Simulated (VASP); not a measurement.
A run of VASP 6.6.1 is set up as follows.

INCAR

```
PREC = Accurate
ENCUT = 520
EDIFF = 1E-7
ISMEAR = -1
SIGMA = 0.1
LREAL = F
LASPH = T
NELM = 150
ALGO = Normal
ISIF = 2
LWAVE = F
LCHARG = F
ISPIN = 2
MAGMOM = -1.5 0
LORBIT = 11
LMAXMIX = 4
GGA = CA
NBANDS = 21
```

File KPOINTS:

```
Automatic mesh
0
Gamma
  9 9 9
```

Contents of POSCAR:

```
NiPt
1.0
    1.3535998424      0.7815012334      4.2296453483
   -1.3535998424      0.7815012334      4.2296453483
    0.0000000000     -1.5630024668      4.2296453483
Ni Pt
1 1
Direct
    0.0000000000      0.0000000000      0.0000000000
    0.5000000000      0.5000000000      0.5000000000
```

Potentials or basis: VASP PAW LDA potentials, release 64 (Ni, Pt).

Command:

```console
$ cat potpaw_LDA.64/Ni/POTCAR potpaw_LDA.64/Pt/POTCAR > POTCAR
$ mpirun -np 1 vasp_std > vasp.out
```

(1) Estimate the net moment.

(2) Predict the pressure.

(3) Predict the site moments.

Answers

(1) -0.82 μB per cell.

(2) -13.1 GPa.

(3) Ni -0.66; Pt -0.17 μB.

Caveat: the cell stands under tension.

Run time: the LDA single point behind this (2 atoms in its input) needed 93 s of wall time on one MPI rank of Intel Xeon 6975P-C (Granite Rapids). The host was shared with other jobs.
